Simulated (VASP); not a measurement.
# LiNd (F-43m) in VASP: single point with PBE

Aim: the single point of LiNd with PBE.

Program: VASP 6.6.1. These are calculated values, not measurements. Logs are shortened: lines on timing, memory, paths and dates and some standing lists are left out, and cuts for length are marked.

## 1. The cell of the first run

It takes space group F-43m (No. 216, cubic). Conventional cell: a = 6.720 Å, b = 6.720 Å, c = 6.720 Å, α = 90.00°, β = 90.00°, γ = 90.00°. Li (site symmetry -43m) has 4 Nd at 2.91 Å within 3.8 Å. Nd (site symmetry -43m) has 4 Li at 2.91 Å within 3.8 Å.

The cell was generated, and may not be a known phase.

## 2. Single point, PBE

Contents of INCAR:

```
  ALGO = All
  EDIFF = 1E-6
  ENCUT = 1000
  GGA = PE
  GGA_COMPAT = F
  ISEARCH = 1
  ISIF = 2
  ISMEAR = 0
  KPAR = 4
  LASPH = T
  LCHARG = F
  LMAXMIX = 6
  LREAL = F
  LWAVE = F
  NBANDS = 16
  NELM = 300
  PREC = Accurate
  SIGMA = 0.1
```

Contents of KPOINTS:

```
k-points
0
Gamma
  14 14 14
```

Contents of POSCAR:

```
LiNd
1.0
    0.0000000000      3.3602433036      3.3602433036
    3.3602433036      0.0000000000      3.3602433036
    3.3602433036      3.3602433036      0.0000000000
Li Nd
1 1
Direct
    0.2500000000      0.2500000000      0.2500000000
    0.0000000000      0.0000000000      0.0000000000
```

Potentials or basis: VASP PAW PBE potentials, release 64 (Li_sv, Nd).

Run with:

```bash
cat potpaw_PBE.64/Li_sv/POTCAR potpaw_PBE.64/Nd/POTCAR > POTCAR
mpirun -np 4 vasp_std > vasp.out
```

OUTCAR:

```text
EDIFF = 1E-6
   ENCUT = 1000
   GGA = PE
   ISIF = 2
   ISMEAR = 0
   LASPH = T
   LREAL = F
   NELM = 300
   PREC = Accurate

 ion  position               nearest neighbor table
   1  0.250  0.250  0.250-   2 2.91   2 2.91   2 2.91   2 2.91
   2  0.000  0.000  0.000-   1 2.91   1 2.91   1 2.91   1 2.91

  LATTYP: Found a face centered cubic cell.
 ALAT       =     6.7204866072

  Lattice vectors:

 A1 = (   0.0000000000,   3.3602433036,   3.3602433036)
 A2 = (   3.3602433036,   0.0000000000,   3.3602433036)
 A3 = (   3.3602433036,   3.3602433036,   0.0000000000)

Analysis of symmetry for initial positions (statically):
=====================================================================
 Subroutine PRICEL returns:
 Original cell was already a primitive cell.

 Routine SETGRP: Setting up the symmetry group for a
 face centered cubic supercell.

 Subroutine GETGRP returns: Found 24 space group operations
 (whereof 24 operations were pure point group operations)
 out of a pool of 48 trial point group operations.

The static configuration has the point symmetry T_d .

Analysis of symmetry for dynamics (positions and initial velocities):
=====================================================================
 Subroutine PRICEL returns:
 Original cell was already a primitive cell.

 Routine SETGRP: Setting up the symmetry group for a
 face centered cubic supercell.

 Subroutine GETGRP returns: Found 24 space group operations
 (whereof 24 operations were pure point group operations)
 out of a pool of 48 trial point group operations.

The dynamic configuration has the point symmetry T_d .

 Subroutine INISYM returns: Found 24 space group operations
 (whereof 24 operations are pure point group operations),
 and found     1 'primitive' translations

----------------------------------------------------------------------------------------

                                     Primitive cell

  volume of cell :      75.8826

  direct lattice vectors                    reciprocal lattice vectors
     0.000000000  3.360243304  3.360243304    -0.148798749  0.148798749  0.148798749
     3.360243304  0.000000000  3.360243304     0.148798749 -0.148798749  0.148798749
     3.360243304  3.360243304  0.000000000     0.148798749  0.148798749 -0.148798749

  length of vectors
     4.752101653  4.752101653  4.752101653     0.257726993  0.257726993  0.257726993

  position of ions in fractional coordinates (direct lattice)
     0.250000000  0.250000000  0.250000000
     0.000000000  0.000000000  0.000000000

  ion indices of the primitive-cell ions
   primitive index   ion index
                 1           1
                 2           2

----------------------------------------------------------------------------------------

 KPOINTS: k-points

Automatic generation of k-mesh.
 Grid dimensions read from file:
 generate k-points for:   14   14   14

 Generating k-lattice:

  Cartesian coordinates                     Fractional coordinates (reciprocal lattice)
    -0.010628482  0.010628482  0.010628482     0.071428571  0.000000000  0.000000000
     0.010628482 -0.010628482  0.010628482     0.000000000  0.071428571  0.000000000
     0.010628482  0.010628482 -0.010628482     0.000000000  0.000000000  0.071428571

  Length of vectors
     0.018409071  0.018409071  0.018409071

  Shift w.r.t. Gamma in fractional coordinates (k-lattice)
     0.000000000  0.000000000  0.000000000

 Subroutine IBZKPT returns following result:
 ===========================================

 Found    104 irreducible k-points:

 Following reciprocal coordinates:
            Coordinates               Weight
  0.000000  0.000000  0.000000      1.000000
  0.071429  0.000000  0.000000      8.000000
  0.142857  0.000000  0.000000      8.000000
  0.214286  0.000000  0.000000      8.000000
  0.285714  0.000000  0.000000      8.000000
  0.357143  0.000000  0.000000      8.000000
[... 16 lines left out ...]
  0.214286  0.142857  0.000000     24.000000
  0.285714  0.142857  0.000000     24.000000
 [... further k-points ...]
   k-points           NKPTS =    104   k-points in BZ     NKDIM =    104   number of bands    NBANDS=     16
   number of dos      NEDOS =    301   number of ions     NIONS =      2
   total plane-waves  NPLWV = 125000
   dimension x,y,z NGX =    50 NGY =   50 NGZ =   50
   dimension x,y,z NGXF=   100 NGYF=  100 NGZF=  100
   ions per type =               1   1
   NGX,Y,Z   is equivalent  to a cutoff of  17.49, 17.49, 17.49 a.u.
   NGXF,Y,Z  is equivalent  to a cutoff of  34.98, 34.98, 34.98 a.u.
 SYSTEM =  unknown system
   PREC   = accura    normal or accurate (medium, high low for compatibility)
   ISTART =      0    job   : 0-new  1-cont  2-samecut
   ICHARG =      2    charge: 1-file 2-atom 10-const
   ISPIN  =      1    spin polarized calculation?
   LNONCOLLINEAR =      F non collinear calculations
   LSORBIT =      F    spin-orbit coupling
   LASPH  =      T    aspherical Exc in radial PAW
   ENCUT  = 1000.0 eV  73.50 Ry    8.57 a.u.  12.25 12.25 12.25*2*pi/ulx,y,z
   NELM   =    300;   NELMIN=  2; NELMDL= -5     # of ELM steps
   EDIFF  = 0.1E-05   stopping-criterion for ELM
   LREAL  =      F    real-space projection
   EDIFFG = 0.1E-04   stopping-criterion for IOM
   NSW    =      0    number of steps for IOM
   IBRION =     -1    ionic relax: 0-MD 1-quasi-New 2-CG
   NFREE  =      0    steps in history (QN), initial steepest desc. (CG)
   ISIF   =      2    stress and relaxation
   ISYM   =      2    0-nonsym 1-usesym 2-fastsym
   POTIM  = 0.5000    time-step for ionic-motion
   TEBEG  =    0.0;   TEEND  =   0.0 temperature during run
   PSTRESS=    0.0 pullay stress
   NELECT =      17.0000    total number of electrons
   NUPDOWN=      -1.0000    fix difference up-down
   EMIN   =  10.00;   EMAX   =-10.00  energy-range for DOS
   EFERMI =   0.00;   METHOD = LEGACY
   ISMEAR =     0;   SIGMA  =   0.10  broadening in eV -4-tet -1-fermi 0-gaus
   EFERMI_NEDOS =   21; number of points for ismear=-14 and -15
   IALGO  =     58    algorithm
   IMIX   =      4    mixing-type and parameters
     AMIX     =   0.40;   BMIX     =  1.00
     AMIX_MAG =   1.60;   BMIX_MAG =  1.00
  volume/ion in A,a.u.               =      37.94       256.04
  Fermi-wavevector in a.u.,A,eV,Ry     =   0.994284  1.878924 13.450727  0.988601
  Thomas-Fermi vector in A             =   2.126224
   LORBIT       =      0    0 simple, 1 ext, 2 COOP (PROOUT), +10 PAW based schemes
   GGA     = PE    functional components
   LHFCALC =     F    Hartree Fock is set to
   AEXX    =    0.0000 exact exchange contribution
   IVDW    =     0    specifies the selected vdW correction
   LEPSILON=     F    determine dielectric tensor
   LRPA    =     F    only Hartree local field effects (RPA)
 non-spin polarized calculation
 Gauss-broadening in eV      SIGMA  =   0.10
  energy-cutoff  :     1000.00
  volume of cell :       75.88
 maximum number of plane-waves:      5577
 NGX is ok and might be reduce to    50

 number of electron      17.0000001 magnetization

 Free energy of the ion-electron system (eV)
  ---------------------------------------------------
  ext. energy  EPLUGINS =         0.00000000
  ---------------------------------------------------
  free energy    TOTEN  =        -4.05497260 eV

  energy without entropy =       -3.86417263  energy(sigma->0) =       -3.95957261

 E-fermi :   1.6430     XC(G=0):  -7.6648

 val. band max:        1.6418156694   @ k =   0.2857   0.0714   0.0000
 cond. band min:       1.6440277294   @ k =   0.2143   0.1429   0.0000
 fundamental gap:      0.0022120600
 Fermi energy:         1.6430296116

 k-point     1 :       0.0000    0.0000    0.0000
  band No.  band energies     occupation
      1     -45.1093      2.00000
      2     -35.9065      2.00000
      3     -17.2290      2.00000
      4     -17.2290      2.00000
      5     -17.2290      2.00000
      6      -1.5072      2.00000
[... 8 lines left out ...]
     15       2.1440      0.00000
     16       2.1440      0.00000

 k-point     2 :       0.0714    0.0000    0.0000
  band No.  band energies     occupation
      1     -45.1093      2.00000
      2     -35.9064      2.00000
      3     -17.2333      2.00000
      4     -17.2297      2.00000
      5     -17.2297      2.00000
      6      -1.4467      2.00000
[... 8 lines left out ...]
     15       2.1797      0.00000
     16       2.1797      0.00000

 k-point     3 :       0.1429    0.0000    0.0000
  band No.  band energies     occupation
      1     -45.1093      2.00000
      2     -35.9060      2.00000
      3     -17.2453      2.00000
      4     -17.2317      2.00000
      5     -17.2317      2.00000
      6      -1.2690      2.00000
[... 8 lines left out ...]
     15       2.2665      0.00000
     16       2.2665      0.00000

 k-point     4 :       0.2143    0.0000    0.0000
  band No.  band energies     occupation
      1     -45.1092      2.00000
      2     -35.9054      2.00000
      3     -17.2624      2.00000
      4     -17.2346      2.00000
      5     -17.2346      2.00000
      6      -0.9865      2.00000
[... 8 lines left out ...]
     15       2.3528      0.00000
     16       2.3528      0.00000
[... 324 lines left out ...]
 k-point    22 :       0.1429    0.1429    0.0000
  band No.  band energies     occupation
      1     -45.1093      2.00000
      2     -35.9058      2.00000
      3     -17.2442      2.00000
      4     -17.2359      2.00000
      5     -17.2359      2.00000
      6      -1.1917      2.00000
[... 8 lines left out ...]
     15       2.3413      0.00000
     16       2.3413      0.00000

 k-point    23 :       0.2143    0.1429    0.0000
  band No.  band energies     occupation
      1     -45.1092      2.00000
      2     -35.9053      2.00000
      3     -17.2554      2.00000
      4     -17.2393      2.00000
      5     -17.2383      2.00000
      6      -0.9851      2.00000
[... 8 lines left out ...]
     15       2.4326      0.00000
     16       2.4455      0.00000

 k-point    24 :       0.2857    0.1429    0.0000
  band No.  band energies     occupation
      1     -45.1092      2.00000
      2     -35.9048      2.00000
      3     -17.2711      2.00000
      4     -17.2428      2.00000
      5     -17.2413      2.00000
      6      -0.6822      2.00000
[... 8 lines left out ...]
     15       2.4340      0.00000
     16       2.5299      0.00000

 [... further k-points ...]

------------------------ aborting loop because EDIFF is reached ----------------------------------------

  FORCE on cell =-STRESS in cart. coord.  units (eV):
  Direction    XX          YY          ZZ          XY          YZ          ZX
  --------------------------------------------------------------------------------------
  -------------------------------------------------------------------------------------
  Total        0.1791430      0.1791430      0.1791430      0.0000000      0.0000000      0.0000000
  in kB        3.7824072      3.7824072      3.7824072      0.0000000      0.0000000      0.0000000
  external PRESSURE =       3.7824072 kB  Pullay stress =       0.0000000 kB

 VOLUME and BASIS-vectors are now :
 -----------------------------------------------------------------------------
  energy-cutoff  :     1000.00
  volume of cell :       75.88
      direct lattice vectors                 reciprocal lattice vectors
     0.000000000  3.360243304  3.360243304    -0.148798749  0.148798749  0.148798749
     3.360243304  0.000000000  3.360243304     0.148798749 -0.148798749  0.148798749
     3.360243304  3.360243304  0.000000000     0.148798749  0.148798749 -0.148798749

 POSITION                                       TOTAL-FORCE (eV/Angst)
 -----------------------------------------------------------------------------------
      1.68012      1.68012      1.68012         0.000000      0.000000      0.000000
      0.00000      0.00000      0.00000        -0.000000     -0.000000     -0.000000
 -----------------------------------------------------------------------------------
    total drift:                               -0.000000     -0.000000     -0.000000

  FREE ENERGIE OF THE ION-ELECTRON SYSTEM (eV)
  ---------------------------------------------------
  free  energy   TOTEN  =        -4.0549725954 eV

  energy  without entropy=       -3.8641780394  energy(sigma->0) =       -3.95957532
```

Wall time 16 min (4 MPI ranks of Intel Xeon Platinum 8259CL at 2.50GHz (Skylake/Cascade Lake), shared host); peak memory 0.92 GiB.

Results:

- Free energy: -4.0550 eV
- Pressure: 0.4 GPa
- Band gap on the k mesh: zero (an odd number of electrons rules out a gap without spin polarisation)

Caveat: spin-orbit coupling is left out, which moves the levels of the heavy elements; semilocal functionals describe open f shells poorly, which spoils levels, moments and volumes.
